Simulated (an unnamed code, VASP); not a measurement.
ZrS2 in VASP and in the unnamed code

INCAR

```
PREC = Accurate ; ENCUT = 400
EDIFF = 1E-8 ; ISMEAR = -1
SIGMA = 0.01 ; LREAL = F
LASPH = T ; NELM = 120
ALGO = Normal ; ISIF = 2
LWAVE = F ; LCHARG = F
GGA = PS ; LEFG = T
NBANDS = 19 ; GGA_COMPAT = F
```

Contents of KPOINTS:

```
Automatic mesh
0
Gamma
  10 10 5
```

Contents of POSCAR:

```
ZrS2
1.0
    3.6299990406     -0.0544499856     -0.0544499856
   -1.8621545911      3.1708963776     -0.0199300780
   -0.0877500000     -0.0877500000      5.8500000000
Zr S
1 2
Direct
    0.0000000000      0.0000000000      0.0000000000
    0.3333333333      0.6666666667      0.2492000000
    0.6666666667      0.3333333333      0.7508000000
```

Input for the unnamed code:

```yaml
crystal:
  lattice:
    - [3.6299990406, -0.0544499856, -0.0544499856]
    - [-1.8621545911, 3.1708963776, -0.019930078]
    - [-0.08775, -0.08775, 5.85]
  atoms:
    - { symbol: Zr, position: [0.0, 0.0, 0.0] }
    - { symbol: S, position: [0.3333333333, 0.6666666667, 0.2492] }
    - { symbol: S, position: [0.6666666667, 0.3333333333, 0.7508] }
kpoints:
  mp_grid: { grid: [10, 10, 5] }
scf:
  occupations: { method: fermi_dirac, width: 0.01 }
hamiltonian:
  xc: pbesol
  pseudopotentials: { kind: paw }
output:
  forces: true
  stress: true
  eigenvalues: true
  efg: { contact_densities: true }
  write_density: true
  write_potential: true
  elf: true
  volumetric_format: npy
```

Change from the starting cell: equal xy, yz and zx shear strains of -3 %, PAW files.

Alike in both runs: task electric field gradients; functional PBEsol; k mesh 10 × 10 × 5; occupations fermi-dirac, width 0.01 eV; no spin polarisation.

```csv
,VASP,unnamed code
version,VASP 6.6.1,unnamed code
potentials or method,"VASP PAW PBE potentials, release 64 (Zr_sv, S)","PAW with the unnamed code's default frozen-core files, scalar-relativistic"
plane-wave cutoff (eV),400,420
valence electrons in the cell,24,24
```

```tsv
	VASP	unnamed code	unnamed code less VASP
gap on the k mesh at the Fermi level (eV)	0.61	0.61	0.000
pressure (GPa)	-0.2	-0.2	-0.03
traceless stress, the component that is largest in VASP (GPa)	2.37	2.36	-0.009
rms of the force components (eV/Å)	0.176	0.176	+0.0003
size of Vzz on the site where it differs most (V/Å²)	35.5	35.2	-0.31
```

VASP's potentials were made for PBE, not for PBEsol. Atom by atom the forces differ by 0.009 eV/Å (rms over components).

Run times:

|  | VASP | unnamed code |
| --- | --- | --- |
| wall time | not given | 11 s |
| run on | 1 core | 1 thread |
| processor | virtual AMD Turin | Intel Xeon 6975P-C (Granite Rapids) |
| launch command | `mpirun -np 1 vasp_std > vasp.out` | `dft run input.yaml --threads 1 --pin off --max-ram 6144MiB --backend cpu --events-out ev --progress --plain --runs-dir out` |

Each time is that of a single run on a host shared with other jobs, which can slow it. A run may also have computed things that aren't shown. The unnamed code was a development build. These times show the scale of the cost.
